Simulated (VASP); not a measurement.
# Ta (Im-3m) in VASP: single point with PBEsol

Aim: the single point of Ta with PBEsol.

Program: VASP 6.6.1. These are calculated values, not measurements. Logs are shortened: lines on timing, memory, paths and dates and some standing lists are left out, and cuts for length are marked.

## Step 1: The cell of the first run

It takes space group Im-3m (No. 229, cubic). Conventional cell: a = 3.282 Å, b = 3.282 Å, c = 3.282 Å, α = 90.00°, β = 90.00°, γ = 90.00°. Ta (site symmetry m-3m) has 14 Ta at 2.84 to 3.28 Å within 3.7 Å.

## Step 2: Single point, PBEsol

INCAR

```
  PREC = Accurate
  ENCUT = 500
  EDIFF = 1E-6
  ISMEAR = -1
  SIGMA = 0.1
  LREAL = F
  LASPH = T
  NELM = 120
  ALGO = Normal
  ISIF = 2
  LWAVE = F
  LCHARG = T
  GGA = PS
  LELF = T
  LVHAR = T
  NBANDS = 12
  GGA_COMPAT = F
```

KPOINTS

```
Automatic mesh
0
Gamma
  14 14 14
```

POSCAR

```
Ta
1.0
   -1.6411899148      1.6411899148      1.6411899148
    1.6411899148     -1.6411899148      1.6411899148
    1.6411899148      1.6411899148     -1.6411899148
Ta
1
Direct
    0.0000000000      0.0000000000      0.0000000000
```

Potentials or basis: VASP PAW PBE potentials, release 64 (Ta_pv).

Command:

```sh
cat potpaw_PBE.64/Ta_pv/POTCAR > POTCAR
mpirun -np 1 vasp_std > vasp.out
```

OUTCAR:

```text
PREC = Accurate
   ENCUT = 500
   EDIFF = 1E-6
   ISMEAR = -1
   LREAL = F
   LASPH = T
   NELM = 120
   ISIF = 2
   GGA = PS

 ion  position               nearest neighbor table
   1  0.000  0.000  0.000-

  LATTYP: Found a body centered cubic cell.
 ALAT       =     3.2823798296

  Lattice vectors:

 A1 = (  -1.6411899148,   1.6411899148,   1.6411899148)
 A2 = (   1.6411899148,  -1.6411899148,   1.6411899148)
 A3 = (   1.6411899148,   1.6411899148,  -1.6411899148)

Analysis of symmetry for initial positions (statically):
=====================================================================
 Subroutine PRICEL returns:
 Original cell was already a primitive cell.

 Routine SETGRP: Setting up the symmetry group for a
 body centered cubic supercell.

 Subroutine GETGRP returns: Found 48 space group operations
 (whereof 48 operations were pure point group operations)
 out of a pool of 48 trial point group operations.

The static configuration has the point symmetry O_h .

Analysis of symmetry for dynamics (positions and initial velocities):
=====================================================================
 Subroutine PRICEL returns:
 Original cell was already a primitive cell.

 Routine SETGRP: Setting up the symmetry group for a
 body centered cubic supercell.

 Subroutine GETGRP returns: Found 48 space group operations
 (whereof 48 operations were pure point group operations)
 out of a pool of 48 trial point group operations.

The dynamic configuration has the point symmetry O_h .

 Subroutine INISYM returns: Found 48 space group operations
 (whereof 48 operations are pure point group operations),
 and found     1 'primitive' translations

----------------------------------------------------------------------------------------

                                     Primitive cell

  volume of cell :      17.6822

  direct lattice vectors                    reciprocal lattice vectors
    -1.641189915  1.641189915  1.641189915     0.000000000  0.304657003  0.304657003
     1.641189915 -1.641189915  1.641189915     0.304657003  0.000000000  0.304657003
     1.641189915  1.641189915 -1.641189915     0.304657003  0.304657003  0.000000000

  length of vectors
     2.842624317  2.842624317  2.842624317     0.430850065  0.430850065  0.430850065

  position of ions in fractional coordinates (direct lattice)
     0.000000000  0.000000000  0.000000000

  ion indices of the primitive-cell ions
   primitive index   ion index
                 1           1

----------------------------------------------------------------------------------------

 KPOINTS: Automatic mesh

Automatic generation of k-mesh.
 Grid dimensions read from file:
 generate k-points for:   14   14   14

 Generating k-lattice:

  Cartesian coordinates                     Fractional coordinates (reciprocal lattice)
     0.000000000  0.021761214  0.021761214     0.071428571  0.000000000  0.000000000
     0.021761214  0.000000000  0.021761214     0.000000000  0.071428571  0.000000000
     0.021761214  0.021761214  0.000000000     0.000000000  0.000000000  0.071428571

  Length of vectors
     0.030775005  0.030775005  0.030775005

  Shift w.r.t. Gamma in fractional coordinates (k-lattice)
     0.000000000  0.000000000  0.000000000

 Subroutine IBZKPT returns following result:
 ===========================================

 Found    104 irreducible k-points:

 Following reciprocal coordinates:
            Coordinates               Weight
  0.000000  0.000000  0.000000      1.000000
  0.071429  0.000000  0.000000     12.000000
  0.142857  0.000000  0.000000     12.000000
  0.214286  0.000000  0.000000     12.000000
  0.285714  0.000000  0.000000     12.000000
  0.357143  0.000000  0.000000     12.000000
[... 16 lines left out ...]
  0.285714  0.285714  0.000000     24.000000
  0.357143  0.285714  0.000000     24.000000
 [... further k-points ...]
   k-points           NKPTS =    104   k-points in BZ     NKDIM =    104   number of bands    NBANDS=     12
   number of dos      NEDOS =    301   number of ions     NIONS =      1
   total plane-waves  NPLWV =  13824
   dimension x,y,z NGX =    24 NGY =   24 NGZ =   24
   dimension x,y,z NGXF=    48 NGYF=   48 NGZF=   48
   ions per type =               1
   NGX,Y,Z   is equivalent  to a cutoff of  14.04, 14.04, 14.04 a.u.
   NGXF,Y,Z  is equivalent  to a cutoff of  28.07, 28.07, 28.07 a.u.
 SYSTEM =  unknown system
   PREC   = accura    normal or accurate (medium, high low for compatibility)
   ISTART =      0    job   : 0-new  1-cont  2-samecut
   ICHARG =      2    charge: 1-file 2-atom 10-const
   ISPIN  =      1    spin polarized calculation?
   LNONCOLLINEAR =      F non collinear calculations
   LSORBIT =      F    spin-orbit coupling
   LASPH  =      T    aspherical Exc in radial PAW
   ENCUT  =  500.0 eV  36.75 Ry    6.06 a.u.   5.18  5.18  5.18*2*pi/ulx,y,z
   NELM   =    120;   NELMIN=  2; NELMDL= -5     # of ELM steps
   EDIFF  = 0.1E-05   stopping-criterion for ELM
   LREAL  =      F    real-space projection
   EDIFFG = 0.1E-04   stopping-criterion for IOM
   NSW    =      0    number of steps for IOM
   IBRION =     -1    ionic relax: 0-MD 1-quasi-New 2-CG
   NFREE  =      0    steps in history (QN), initial steepest desc. (CG)
   ISIF   =      2    stress and relaxation
   ISYM   =      2    0-nonsym 1-usesym 2-fastsym
   POTIM  = 0.5000    time-step for ionic-motion
   TEBEG  =    0.0;   TEEND  =   0.0 temperature during run
   PSTRESS=    0.0 pullay stress
   NELECT =      11.0000    total number of electrons
   NUPDOWN=      -1.0000    fix difference up-down
   EMIN   =  10.00;   EMAX   =-10.00  energy-range for DOS
   EFERMI =   0.00;   METHOD = LEGACY
   ISMEAR =    -1;   SIGMA  =   0.10  broadening in eV -4-tet -1-fermi 0-gaus
   EFERMI_NEDOS =   21; number of points for ismear=-14 and -15
   IALGO  =     38    algorithm
   IMIX   =      4    mixing-type and parameters
     AMIX     =   0.40;   BMIX     =  1.00
     AMIX_MAG =   1.60;   BMIX_MAG =  1.00
  volume/ion in A,a.u.               =      17.68       119.33
  Fermi-wavevector in a.u.,A,eV,Ry     =   1.397527  2.640943 26.573292  1.953082
  Thomas-Fermi vector in A             =   2.520775
   LORBIT       =      0    0 simple, 1 ext, 2 COOP (PROOUT), +10 PAW based schemes
   GGA     = PS    functional components
   LHFCALC =     F    Hartree Fock is set to
   AEXX    =    0.0000 exact exchange contribution
   IVDW    =     0    specifies the selected vdW correction
   LEPSILON=     F    determine dielectric tensor
   LRPA    =     F    only Hartree local field effects (RPA)
 non-spin polarized calculation
  energy-cutoff  :      500.00
  volume of cell :       17.68
 maximum number of plane-waves:       466
 NGX is ok and might be reduce to    24

 number of electron      11.0000002 magnetization

 Free energy of the ion-electron system (eV)
  ---------------------------------------------------
  ext. energy  EPLUGINS =         0.00000000
  ---------------------------------------------------
  free energy    TOTEN  =       -12.57516368 eV

  energy without entropy =      -12.53681440  energy(sigma->0) =      -12.55598904

 E-fermi :   5.4776     XC(G=0): -12.8232

 val. band max:        5.4671302032   @ k =  -0.2857   0.2857   0.1429
 cond. band min:       5.5333671259   @ k =   0.2143   0.0000   0.0000
 fundamental gap:      0.0662369227
 Fermi energy:         5.4776083662

 k-point     1 :       0.0000    0.0000    0.0000
  band No.  band energies     occupation
      1     -27.4808      2.00000
      2     -27.4808      2.00000
      3     -27.4808      2.00000
      4      -2.5297      2.00000
      5       6.1901      0.00161
      6       6.1901      0.00161
      7       6.1901      0.00161
      8       9.5264      0.00000
      9       9.5264      0.00000
     10      20.5984      0.00000
     11      20.5984      0.00000
     12      20.5984      0.00000

 k-point     2 :       0.0714    0.0000    0.0000
  band No.  band energies     occupation
      1     -27.5487      2.00000
      2     -27.5016      2.00000
      3     -27.4812      2.00000
      4      -2.2962      2.00000
      5       6.0385      0.00730
      6       6.1444      0.00254
      7       6.4194      0.00016
      8       9.2855      0.00000
      9       9.5270      0.00000
     10      20.1966      0.00000
     11      20.8081      0.00000
     12      21.0061      0.00000

 k-point     3 :       0.1429    0.0000    0.0000
  band No.  band energies     occupation
      1     -27.7353      2.00000
      2     -27.5593      2.00000
      3     -27.4824      2.00000
      4      -1.6379      2.00000
      5       5.6428      0.32179
      6       5.9320      0.02104
      7       7.0960      0.00000
      8       8.8990      0.00000
      9       9.5495      0.00000
     10      20.1957      0.00000
     11      21.2551      0.00000
     12      22.1651      0.00000
[... 286 lines left out ...]
 k-point    23 :       0.2857    0.2857    0.0000
  band No.  band energies     occupation
      1     -28.4920      2.00000
      2     -28.1593      2.00000
      3     -27.6316      2.00000
      4       2.7115      2.00000
      5       4.0421      2.00000
      6       4.9092      1.99323
      7       9.5273      0.00000
      8      10.3323      0.00000
      9      15.3916      0.00000
     10      15.6740      0.00000
     11      19.6109      0.00000
     12      20.2076      0.00000

 k-point    24 :       0.3571    0.2857    0.0000
  band No.  band energies     occupation
      1     -28.4442      2.00000
      2     -28.2526      2.00000
      3     -27.6382      2.00000
      4       2.8474      2.00000
      5       4.1929      1.99999
      6       4.7753      1.99822
      7       9.7661      0.00000
      8      10.3593      0.00000
      9      14.5978      0.00000
     10      16.8217      0.00000
     11      18.6329      0.00000
     12      20.2068      0.00000

 [... further k-points ...]

------------------------ aborting loop because EDIFF is reached ----------------------------------------

  FORCE on cell =-STRESS in cart. coord.  units (eV):
  Direction    XX          YY          ZZ          XY          YZ          ZX
  --------------------------------------------------------------------------------------
  -------------------------------------------------------------------------------------
  Total        0.0192182      0.0192182      0.0192182     -0.0000000     -0.0000000     -0.0000000
  in kB        1.7413541      1.7413541      1.7413541     -0.0000000     -0.0000000     -0.0000000
  external PRESSURE =       1.7413541 kB  Pullay stress =       0.0000000 kB

 VOLUME and BASIS-vectors are now :
 -----------------------------------------------------------------------------
  energy-cutoff  :      500.00
  volume of cell :       17.68
      direct lattice vectors                 reciprocal lattice vectors
    -1.641189915  1.641189915  1.641189915     0.000000000  0.304657003  0.304657003
     1.641189915 -1.641189915  1.641189915     0.304657003  0.000000000  0.304657003
     1.641189915  1.641189915 -1.641189915     0.304657003  0.304657003  0.000000000

 POSITION                                       TOTAL-FORCE (eV/Angst)
 -----------------------------------------------------------------------------------
      0.00000      0.00000      0.00000         0.000000     -0.000000     -0.000000
 -----------------------------------------------------------------------------------
    total drift:                                0.000000      0.000000      0.000000

  FREE ENERGIE OF THE ION-ELECTRON SYSTEM (eV)
  ---------------------------------------------------
  free  energy   TOTEN  =       -12.5751636816 eV

  energy  without entropy=      -12.5368144047  energy(sigma->0) =      -12.55598904
```

It took 18 s on 1 thread of Intel Xeon 8481C, shared host; peak memory 0.15 GiB.

What came out:

| Property | Result |
| --- | --- |
| Free energy | -12.5752 eV |
| Pressure | 0.2 GPa |
| Band gap on the k mesh | zero (an odd number of electrons rules out a gap without spin polarisation) |

Caveat: the PAW data sets were made with another functional, which shifts forces and pressure a little; spin-orbit coupling is left out, which moves the levels of the heavy elements.

The gap in the log of VASP goes by the Fermi energy; the results here count the filled bands.